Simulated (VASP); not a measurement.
Write the native input for VASP 6.6.1 that does the following.

```
Task                    : single point
Functional              : PBEsol
Potentials or basis     : VASP PAW PBE potentials, release 64 (Ti_sv, Te)
Cutoff                  : 400 eV
k mesh                  : 6 × 6 × 4
Occupations             : gaussian, width 0.1 eV
Spin                    : no spin polarisation
Dipole correction       : no
k mesh for the DOS      : 9 × 9 × 6
Occupations for the DOS : tetrahedron
Further INCAR settings  : ALGO = Normal; EDIFF = 1e-06
```

Crystal: TiTe.

```
CELL_PARAMETERS angstrom
3.84200 0.00000 0.00000
-1.92100 3.32727 0.00000
0.00000 0.00000 6.40300
ATOMIC_POSITIONS crystal
Ti 0.00000 0.00000 0.00000
Ti 0.00000 0.00000 0.50000
Te 0.33333 0.66667 0.25000
Te 0.66667 0.33333 0.75000
```

One way to write it, as run:

POSCAR

```
TiTe
1.0
    3.8420000000      0.0000000000      0.0000000000
   -1.9210000000      3.3272696000      0.0000000000
    0.0000000000      0.0000000000      6.4030000000
Ti Te
2 2
Direct
    0.0000000000      0.0000000000      0.0000000000
    0.0000000000      0.0000000000      0.5000000000
    0.3333333300      0.6666666700      0.2500000000
    0.6666666700      0.3333333300      0.7500000000
```

INCAR.step1

```
SYSTEM = TiTe
ALGO     = Normal         ! electronic algorithm
EDIFF    = 1E-6           ! SCF threshold, eV
ENCUT    = 400            ! plane-wave cutoff, eV
GGA      = PS             ! functional
GGA_COMPAT= .FALSE.      
ISIF     = 2              ! what is computed and relaxed
ISMEAR   = 0              ! smearing method
LASPH    = .TRUE.         ! aspherical terms in the spheres
LCHARG   = .TRUE.         ! write CHGCAR
LMAXMIX  = 4              ! l up to which the mixer works
LORBIT   = 11             ! projections on sites
LREAL    = .FALSE.        ! projectors in reciprocal space
LWAVE    = .FALSE.        ! write WAVECAR
NBANDS   = 26             ! bands
NEDOS    = 2001           ! points of the DOS
NELM     = 120            ! most SCF steps
PREC     = Accurate       ! precision mode
SIGMA    = 0.1            ! smearing width, eV
```

KPOINTS.step1

```
k-points
0
G
  6 6 4
  0 0 0
```

INCAR.step2

```
SYSTEM = TiTe
ALGO     = Normal         ! electronic algorithm
EDIFF    = 1E-6           ! SCF threshold, eV
ENCUT    = 400            ! plane-wave cutoff, eV
GGA      = PS             ! functional
GGA_COMPAT= .FALSE.      
ICHARG   = 11             ! starting density
ISIF     = 2              ! what is computed and relaxed
ISMEAR   = -5             ! smearing method
LASPH    = .TRUE.         ! aspherical terms in the spheres
LCHARG   = .FALSE.        ! write CHGCAR
LMAXMIX  = 4              ! l up to which the mixer works
LORBIT   = 11             ! projections on sites
LREAL    = .FALSE.        ! projectors in reciprocal space
LWAVE    = .FALSE.        ! write WAVECAR
NEDOS    = 2001           ! points of the DOS
NELM     = 120            ! most SCF steps
PREC     = Accurate       ! precision mode
SIGMA    = 0.1            ! smearing width, eV
```

KPOINTS.step2

```
k-points
0
G
  9 9 6
  0 0 0
```

Potentials or basis: VASP PAW PBE potentials, release 64 (Ti_sv, Te).

Command:

```bash
$ cat potpaw_PBE.64/Ti_sv/POTCAR potpaw_PBE.64/Te/POTCAR > POTCAR
$ cp INCAR.step1 INCAR
$ cp KPOINTS.step1 KPOINTS
$ mpirun -np 1 vasp_std > vasp.out
$ cp INCAR.step2 INCAR
$ cp KPOINTS.step2 KPOINTS
$ mpirun -np 1 vasp_std > vasp.out
```

Results of the run:

```
Valence electrons inside the program's atomic spheres : Ti 10.32; Te 3.55
```

Wall time 63 s on 1 thread of Intel(R) Xeon(R) Processor (Emerald Rapids), on a shared host, peak memory 0.2 GiB.
